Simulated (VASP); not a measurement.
Al2W3:

```
Al W
1.0
     4.17915    0.00000    0.00000
    -2.08957    3.61925    0.00000
     0.00000    0.00000    5.04593
Al W
2 3
Direct
  0.33333 0.66667 0.13800
  0.66667 0.33333 0.86200
  0.00000 0.00000 0.00000
  0.33333 0.66667 0.62500
  0.66667 0.33333 0.37500
```

The cell was generated, and may not be a known phase.

```yaml
Program: VASP 6.6.1
Task: relaxation of cell and atoms
Functional: PBE
Potentials_or_basis: VASP PAW PBE potentials, release 64 (Al, W_sv)
Cutoff: 500 eV
k_mesh: 5 × 5 × 3
Occupations: gaussian, width 0.2 eV
Spin: no spin polarisation
```

At the start: pressure 21.6 GPa; volume 15.26 Å³/atom.

**Question.** How do energy, volume and symmetry change on relaxing?

**Answer.** Over 4 steps the energy falls by 98.6 meV/atom and the volume is 16.83 Å³/atom (+10.3 %); space group P-3m1 (No. 164, to 0.1 Å) before and after.

The path:
```tsv
step	energy change (eV)	largest force (eV/Å)	pressure (GPa)	volume (Å³)
1	0.0000	0.6054	21.62	76.32
2	0.9776	0.4874	-22.85	101.40
3	-0.4916	0.0639	-1.06	84.60
4	-0.4932	0.0497	-0.14	84.17
```

Final structure:
```
CELL_PARAMETERS angstrom
4.31276 0.00000 0.00000
-2.15638 3.73496 0.00000
0.00000 0.00000 5.22514
ATOMIC_POSITIONS crystal
Al 0.33333 0.66667 0.13668
Al 0.66667 0.33333 0.86332
W 0.00000 0.00000 0.00000
W 0.33333 0.66667 0.62730
W 0.66667 0.33333 0.37270
```

Caveat: the k points lie up to 0.40 Å⁻¹ apart in the final cell, too coarse for converged energies and pressures of a metal; the relaxation stopped at a loose force limit of 0.08 eV/Å, so its end isn't a converged minimum.

Timing: the PBE cell relaxation behind this (5 atoms in its input) took 2.1 min of wall time on one MPI rank of Intel Xeon 8481C. Launch command: `mpirun -np 1 vasp_std > vasp.out`. The host was shared with other jobs.
